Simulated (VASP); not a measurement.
# Cu (Fm-3m) in VASP: notebook, part 2 of 2

VASP 6.6.1. The steps go on from the part before.

### Step 4. Relaxation of cell and atoms, LDA, target pressure 7.3 GPa, at which the enthalpy is minimised

Input file INCAR:

```
SYSTEM = Cu
PREC = Accurate
ENCUT = 600
EDIFF = 1E-7
ISMEAR = 0
SIGMA = 0.1
LREAL = .FALSE.
LASPH = .TRUE.
NELM = 120
ALGO = Normal
ISIF = 3
LWAVE = .FALSE.
LCHARG = .FALSE.
IBRION = 2
NSW = 100
EDIFFG = -0.002
PSTRESS = 73.0
GGA_COMPAT = .FALSE.
NELMIN = 4
```

Input file KPOINTS:

```
regular mesh
0
G
  20 20 20
  0 0 0
```

Input file POSCAR:

```
Cu
1.0
    0.0000000000      1.7390781032      1.7390781032
    1.7390781032      0.0000000000      1.7390781032
    1.7390781032      1.7390781032      0.0000000000
Cu
1
Direct
    0.0000000000      0.0000000000      0.0000000000
```

Potentials or basis: VASP PAW LDA potentials, release 64 (Cu).

Started as:

```console
> cat potpaw_LDA.64/Cu/POTCAR > POTCAR
> mpirun -np 1 vasp_std > vasp.out
```

OUTCAR:

```text
SYSTEM = Cu
   PREC = Accurate
   ENCUT = 600
   EDIFF = 1E-7
   ISMEAR = 0
   LREAL = .FALSE.
   LASPH = .TRUE.
   NELM = 120
   ISIF = 3
   IBRION = 2
   NSW = 100
   EDIFFG = -0.002
   PSTRESS = 73.0
   NELMIN = 4

 ion  position               nearest neighbor table
   1  0.000  0.000  0.000-

  LATTYP: Found a face centered cubic cell.
 ALAT       =     3.4781562064

  Lattice vectors:

 A1 = (   0.0000000000,   1.7390781032,   1.7390781032)
 A2 = (   1.7390781032,   0.0000000000,   1.7390781032)
 A3 = (   1.7390781032,   1.7390781032,   0.0000000000)

Analysis of symmetry for initial positions (statically):
=====================================================================
 Subroutine PRICEL returns:
 Original cell was already a primitive cell.

 Routine SETGRP: Setting up the symmetry group for a
 face centered cubic supercell.

 Subroutine GETGRP returns: Found 48 space group operations
 (whereof 48 operations were pure point group operations)
 out of a pool of 48 trial point group operations.

The static configuration has the point symmetry O_h .

Analysis of symmetry for dynamics (positions and initial velocities):
=====================================================================
 Subroutine PRICEL returns:
 Original cell was already a primitive cell.

 Routine SETGRP: Setting up the symmetry group for a
 face centered cubic supercell.

 Subroutine GETGRP returns: Found 48 space group operations
 (whereof 48 operations were pure point group operations)
 out of a pool of 48 trial point group operations.

The dynamic configuration has the point symmetry O_h .

 Subroutine INISYM returns: Found 48 space group operations
 (whereof 48 operations are pure point group operations),
 and found     1 'primitive' translations

----------------------------------------------------------------------------------------

                                     Primitive cell

  volume of cell :      10.5193

  direct lattice vectors                    reciprocal lattice vectors
     0.000000000  1.739078103  1.739078103    -0.287508651  0.287508651  0.287508651
     1.739078103  0.000000000  1.739078103     0.287508651 -0.287508651  0.287508651
     1.739078103  1.739078103  0.000000000     0.287508651  0.287508651 -0.287508651

  length of vectors
     2.459427840  2.459427840  2.459427840     0.497979592  0.497979592  0.497979592

  position of ions in fractional coordinates (direct lattice)
     0.000000000  0.000000000  0.000000000

  ion indices of the primitive-cell ions
   primitive index   ion index
                 1           1

----------------------------------------------------------------------------------------

 KPOINTS: regular mesh

Automatic generation of k-mesh.
 Grid dimensions read from file:
 generate k-points for:   20   20   20

 Generating k-lattice:

  Cartesian coordinates                     Fractional coordinates (reciprocal lattice)
    -0.014375433  0.014375433  0.014375433     0.050000000  0.000000000  0.000000000
     0.014375433 -0.014375433  0.014375433     0.000000000  0.050000000  0.000000000
     0.014375433  0.014375433 -0.014375433     0.000000000  0.000000000  0.050000000
[... 42 lines left out ...]
   dimension x,y,z NGX =    20 NGY =   20 NGZ =   20
   dimension x,y,z NGXF=    40 NGYF=   40 NGZF=   40
   ions per type =               1
   NGX,Y,Z   is equivalent  to a cutoff of  13.52, 13.52, 13.52 a.u.
   NGXF,Y,Z  is equivalent  to a cutoff of  27.04, 27.04, 27.04 a.u.
 SYSTEM =  Cu
   PREC   = accura    normal or accurate (medium, high low for compatibility)
   ISTART =      0    job   : 0-new  1-cont  2-samecut
   ICHARG =      2    charge: 1-file 2-atom 10-const
   ISPIN  =      1    spin polarized calculation?
   LNONCOLLINEAR =      F non collinear calculations
   LSORBIT =      F    spin-orbit coupling
   LASPH  =      T    aspherical Exc in radial PAW
   ENCUT  =  600.0 eV  44.10 Ry    6.64 a.u.   4.91  4.91  4.91*2*pi/ulx,y,z
   NELM   =    120;   NELMIN=  4; NELMDL= -5     # of ELM steps
   EDIFF  = 0.1E-06   stopping-criterion for ELM
   LREAL  =      F    real-space projection
   EDIFFG = -.2E-02   stopping-criterion for IOM
   NSW    =    100    number of steps for IOM
   IBRION =      2    ionic relax: 0-MD 1-quasi-New 2-CG
   NFREE  =      1    steps in history (QN), initial steepest desc. (CG)
   ISIF   =      3    stress and relaxation
   ISYM   =      2    0-nonsym 1-usesym 2-fastsym
   POTIM  = 0.5000    time-step for ionic-motion
   TEBEG  =    0.0;   TEEND  =   0.0 temperature during run
   PSTRESS=   73.0 pullay stress
   NELECT =      11.0000    total number of electrons
   NUPDOWN=      -1.0000    fix difference up-down
   EMIN   =  10.00;   EMAX   =-10.00  energy-range for DOS
   EFERMI =   0.00;   METHOD = LEGACY
   ISMEAR =     0;   SIGMA  =   0.10  broadening in eV -4-tet -1-fermi 0-gaus
   EFERMI_NEDOS =   21; number of points for ismear=-14 and -15
   IALGO  =     38    algorithm
   IMIX   =      4    mixing-type and parameters
     AMIX     =   0.40;   BMIX     =  1.00
     AMIX_MAG =   1.60;   BMIX_MAG =  1.00
  volume/ion in A,a.u.               =      10.52        70.99
  Fermi-wavevector in a.u.,A,eV,Ry     =   1.661664  3.140090 37.567434  2.761128
  Thomas-Fermi vector in A             =   2.748689
   LORBIT       =      0    0 simple, 1 ext, 2 COOP (PROOUT), +10 PAW based schemes
   GGA     = CA    functional components
   LHFCALC =     F    Hartree Fock is set to
   AEXX    =    0.0000 exact exchange contribution
   IVDW    =     0    specifies the selected vdW correction
   LEPSILON=     F    determine dielectric tensor
   LRPA    =     F    only Hartree local field effects (RPA)
 conjugate gradient relaxation of ions
 non-spin polarized calculation
 Gauss-broadening in eV      SIGMA  =   0.10
  energy-cutoff  :      600.00
  volume of cell :       10.52
 maximum number of plane-waves:       361
   NGX =  9   NGY =  9   NGZ =  9

--------------------------------------- Ionic step        1  -------------------------------------------

 number of electron      10.9999987 magnetization

 Free energy of the ion-electron system (eV)
  ---------------------------------------------------
  ext. energy  EPLUGINS =         0.00000000
  ---------------------------------------------------
  free energy    TOTEN  =        -4.69898854 eV

  energy without entropy =       -4.69775187  energy(sigma->0) =       -4.69837021

------------------------ aborting loop because EDIFF is reached ----------------------------------------

  FORCE on cell =-STRESS in cart. coord.  units (eV):
  Direction    XX          YY          ZZ          XY          YZ          ZX
  --------------------------------------------------------------------------------------
  -------------------------------------------------------------------------------------
  Total        0.5252539      0.5252539      0.5252539     -0.0000000     -0.0000000      0.0000000
  in kB       80.0004761     80.0004761     80.0004761     -0.0000000     -0.0000000      0.0000000
  external PRESSURE =       7.0004761 kB  Pullay stress =      73.0000000 kB
[... 172 lines left out ...]
--------------------------------------- Ionic step        6  -------------------------------------------

 number of electron      10.9999987 magnetization

 Free energy of the ion-electron system (eV)
  ---------------------------------------------------
  ext. energy  EPLUGINS =         0.00000000
  ---------------------------------------------------
  free energy    TOTEN  =        -4.70053969 eV

  energy without entropy =       -4.69930111  energy(sigma->0) =       -4.69992040

 E-fermi :   8.8225     XC(G=0): -13.7745

 val. band max:        8.8091592973   @ k =  -0.4500   0.1000   0.0000
 cond. band min:       8.8427574829   @ k =   0.5000   0.2500   0.1000
 fundamental gap:      0.0335981856
 Fermi energy:         8.8224784325

 k-point     1 :       0.0000    0.0000    0.0000
  band No.  band energies     occupation
      1      -1.4009      2.00000
      2       5.3962      2.00000
      3       5.3962      2.00000
      4       5.3962      2.00000
      5       6.3935      2.00000
      6       6.3935      2.00000
      7      32.4010      0.00000
      8      35.7833      0.00000
      9      35.7833      0.00000
[... 265 lines left out ...]
 k-point    24 :      -0.3500    0.0500    0.0000
  band No.  band energies     occupation
      1       2.6104      2.00000
      2       5.4299      2.00000
      3       5.4782      2.00000
      4       5.6124      2.00000
      5       6.7639      2.00000
      6       7.0927      2.00000
      7      16.8087      0.00000
      8      29.9091      0.00000
      9      32.3097      0.00000

 [... further k-points ...]

------------------------ aborting loop because EDIFF is reached ----------------------------------------

  FORCE on cell =-STRESS in cart. coord.  units (eV):
  Direction    XX          YY          ZZ          XY          YZ          ZX
  --------------------------------------------------------------------------------------
  -------------------------------------------------------------------------------------
  Total        0.4819192      0.4819192      0.4819192     -0.0000000     -0.0000000      0.0000000
  in kB       73.1744378     73.1744378     73.1744378     -0.0000000     -0.0000000      0.0000000
  external PRESSURE =       0.1744378 kB  Pullay stress =      73.0000000 kB
[... 20 lines left out ...]
  energy  without entropy=       -4.6993011082  energy(sigma->0) =       -4.69992040

  enthalpy is  TOTEN    =        -4.2197693601 eV   P V=        0.4807703259

 reached required accuracy - stopping structural energy minimisation
```

OSZICAR:

```text
N       E                     dE             d eps       ncg     rms          rms(c)
DAV:   1     0.360411037979E+02    0.36041E+02   -0.61932E+03  4792   0.241E+03
DAV:   2    -0.523781308466E+01   -0.41279E+02   -0.39295E+02  4623   0.206E+02
DAV:   3    -0.572165652811E+01   -0.48384E+00   -0.48213E+00  5396   0.317E+01
[... 39 lines left out ...]
       N       E                     dE             d eps       ncg     rms          rms(c)
DAV:   1    -0.470054127828E+01   -0.42090E-04   -0.32447E-05  4796   0.156E-01    0.103E-02
DAV:   2    -0.470054014162E+01    0.11367E-05   -0.22024E-05  4797   0.115E-01    0.364E-03
DAV:   3    -0.470053972494E+01    0.41668E-06   -0.30978E-06  4433   0.443E-02    0.145E-03
DAV:   4    -0.470053968595E+01    0.38991E-07   -0.52137E-08  2473   0.321E-03
   6 F= -.42197694E+01 E0= -.42191501E+01  d E =-.721091E-04
```

CONTCAR:

```text
Cu
   1.00000000000000
    -0.0000000000000000    1.7408651325331641    1.7408651325331641
     1.7408651325331641   -0.0000000000000000    1.7408651325331641
     1.7408651325331641    1.7408651325331641    0.0000000000000000
  Cu
     1
Direct
     0.0000000000000000    0.0000000000000000    0.0000000000000000

  0.00000000E+00  0.00000000E+00  0.00000000E+00
```

It took 52 s on 1 thread of Intel Xeon 8481C, shared host; peak memory 0.15 GiB.

Results:

| Item | Value |
| --- | --- |
| Free energy | -4.7005 eV |
| Relaxed volume | 10.55 Å³/atom |
| Relaxed cell | a = 2.462 Å, b = 2.462 Å, c = 2.462 Å, α = 60.00°, β = 60.00°, γ = 60.00° |
| Space group after relaxing (to 0.1 Å) | Fm-3m (No. 225) |
| Energy change on relaxing (the run minimises the enthalpy) | -1.6 meV/atom |
| Ionic steps | 6 |
| Pressure after relaxing | 7.3 GPa |
| Band gap on the k mesh | zero (an odd number of electrons rules out a gap without spin polarisation) |

Step by step:
| step | energy change (eV) | largest force (eV/Å) | pressure (GPa) | volume (Å³) |
| --- | --- | --- | --- | --- |
| 1 | 0.0000 | 0.0000 | 8.00 | 10.52 |
| 2 | -0.0032 | 0.0000 | 6.53 | 10.59 |
| 3 | -0.0016 | 0.0000 | 7.23 | 10.55 |
| 4 | -0.0014 | 0.0000 | 7.36 | 10.55 |
| 5 | -0.0015 | 0.0000 | 7.34 | 10.55 |
| 6 | -0.0016 | 0.0000 | 7.32 | 10.55 |

Final structure:
```yaml
crystal:
  lattice:
    - [0.00000, 1.74087, 1.74087]
    - [1.74087, 0.00000, 1.74087]
    - [1.74087, 1.74087, 0.00000]
  atoms:
    - { symbol: Cu, position: [0.00000, 0.00000, 0.00000] }
```

Caveat: the cell is relaxed towards a set pressure, so the run minimises the enthalpy, not the energy.

### Step 5. Overview

```tsv
task	cell	k mesh	gap on the mesh (eV)	pressure (GPa)
single point	a = 2.459 Å, angles 60.0°, 1 atom	10 × 10 × 10	none	8.0
single point	a = 2.459 Å, angles 60.0°, 1 atom	20 × 20 × 20	none	8.2
relaxation of cell and atoms	relaxed to 7.3 GPa from a = 2.459 Å, angles 60.0°, 1 atom	20 × 20 × 20	none	7.3
```

Alike in all rows: level LDA; potentials or basis VASP PAW LDA potentials, release 64 (Cu); no spin polarisation; cutoff (eV) 600; smearing gaussian 0.1 eV.

Caveats: the cell stands under pressure (at least some runs); the cell is relaxed towards a set pressure, so the run minimises the enthalpy, not the energy (at least some runs).

Total energies depend on the potentials used, so only differences within one code and one set of settings carry meaning.

The gap in the log of VASP goes by the Fermi energy; the results here count the filled bands.